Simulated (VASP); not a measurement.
Wanted: the native input for a VASP 6.6.1 run.

| Item | Value |
| --- | --- |
| Task | electric field gradients |
| Functional | LDA |
| Potentials or basis | VASP PAW LDA potentials, release 64 (Sb) |
| Cutoff | 400 eV |
| k mesh | 12 × 12 × 7 |
| Occupations | fermi-dirac, width 0.03 eV |
| Spin | no spin polarisation |
| Dipole correction | no |
| Further INCAR settings | ALGO = Normal; EDIFF = 1e-08; NBANDS = 12 |

The structure of Sb lies in POSCAR:

```
Sb
1.0
    3.3690001795      0.0000000000      0.0000000000
   -1.6845000898      2.9176397408      0.0000000000
    0.0000000000      0.0000000000      5.3833000000
Sb
2
Direct
    0.3333333333      0.6666666667      0.2500000000
    0.6666666667      0.3333333333      0.7500000000
```

This isn't the form of Sb at room conditions, which is rhombohedral.

This cell differs from its parent crystal: zz strain of +1 %.

One way to write it, as run:

INCAR

```
SYSTEM = Sb
  PREC = Accurate
  ENCUT = 400
  EDIFF = 1E-8
  ISMEAR = -1
  SIGMA = 0.03
  LREAL = .False.
  LASPH = .True.
  NELM = 120
  ALGO = Normal
  ISIF = 2
  LWAVE = .False.
  LCHARG = .False.
  GGA = CA
  LEFG = .True.
  NBANDS = 12
  GGA_COMPAT = .False.
```

KPOINTS

```
Automatic mesh
0
Gamma
  12 12 7
  0 0 0
```

Potentials or basis: VASP PAW LDA potentials, release 64 (Sb).

Run with:

```sh
$ cat potpaw_LDA.64/Sb/POTCAR > POTCAR
$ mpirun -np 1 vasp_std > vasp.out
```

Results of the run:

| Quantity | Value |
| --- | --- |
| Pressure | -1.9 GPa |
| Band gap on the k mesh | zero (bands 5 and 6 overlap by 6.89 eV) |
| Largest electric field gradient by atom | Sb +26.2 V/Å² |

Caveat: the cell differs from its parent crystal (zz strain of +1 %); without QUAD_EFG the Cq values of the log hold for a quadrupole moment of 1 mb, not for the nuclei; spin-orbit coupling is left out, which moves the levels of the heavy elements.

Wall time 21 s on 1 thread of Intel Xeon 8481C, on a shared host, peak memory 0.15 GiB.
